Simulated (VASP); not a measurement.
Here is a VASP 6.6.1 calculation.

File POSCAR:

```
GaP
1.0
    0.0000000000      5.1170706928      5.1170706928
    5.1170706928      0.0000000000      5.1170706928
    5.1170706928      5.1170706928      0.0000000000
Ga P
8 8
Direct
    0.0311919670     -0.0152211108     -0.0122633639
   -0.0302508035     -0.0114076009      0.4933573624
    0.0002178004      0.5005337338     -0.0453201673
    0.0088450019      0.5000217221      0.4733388779
    0.4855502590     -0.0081546655      0.0516379421
    0.4444871171      0.0232080046      0.5024415636
    0.5408811342      0.4892412379      0.0122257447
    0.5092551298      0.4944040550      0.5346634167
    0.2179222385      0.2057271754      0.2943995873
    0.2187513261      0.2554426308      0.7350476915
    0.2549305214      0.7565899970      0.2285347556
    0.2403466893      0.7099436803      0.7978394760
    0.8100459714      0.2647181525      0.2100321775
    0.7411726802      0.3106996357      0.7638557750
    0.8197396033      0.7250158778      0.1958859981
    0.7192017115      0.8334836972      0.7517111314
```

The input INCAR.step1:

```
  PREC = Accurate
  ENCUT = 520
  ISMEAR = -1
  SIGMA = 0.146
  LREAL = Auto
  LASPH = T
  NELM = 100
  NBANDS = 86
  GGA = PE
  ALGO = Normal
  EDIFF = 1E-4
  LWAVE = T
  LCHARG = F
```

File INCAR.step2:

```
  PREC = Accurate
  ENCUT = 520
  EDIFF = 1E-6
  ISMEAR = -1
  SIGMA = 0.146
  LREAL = Auto
  LASPH = T
  NELM = 100
  ALGO = Normal
  ISIF = 2
  LWAVE = F
  LCHARG = F
  METAGGA = R2SCAN
  LMIXTAU = T
  NBANDS = 86
  ISTART = 1
```

File KPOINTS:

```
regular mesh
0
Gamma
  2 2 2
```

Potentials or basis: VASP PAW PBE potentials, release 64 (Ga_d, P).

Command:

```sh
$ cat potpaw_PBE.64/Ga_d/POTCAR potpaw_PBE.64/P/POTCAR > POTCAR
$ cp INCAR.step1 INCAR
$ mpirun -np 1 vasp_std > vasp.out
$ cp INCAR.step2 INCAR
$ mpirun -np 1 vasp_std > vasp.out
```

Task: What does it give for the pressure?

Result: 9.0 GPa.

Task: What does it give for the band gap on the k mesh?

Result: Zero (band 72 reaches 6.97 eV, above the bottom of band 73 at 6.74 eV).

Task: Estimate the largest force.

Result: 2.337 eV/Å.

Stress tensor (GPa, compression positive):
```
 9.78  0.75  0.37
 0.75  8.81 -0.63
 0.37 -0.63  8.54
```

Caveat: the k points lie up to 0.53 Å⁻¹ apart; the PAW data sets were made with another functional, which shifts forces and pressure a little.

Run time: the r2SCAN single point behind this (16 atoms in its input) needed 11 min on one MPI rank of Intel Xeon 6975P-C (Granite Rapids). The host was shared with other jobs, which can slow a run.
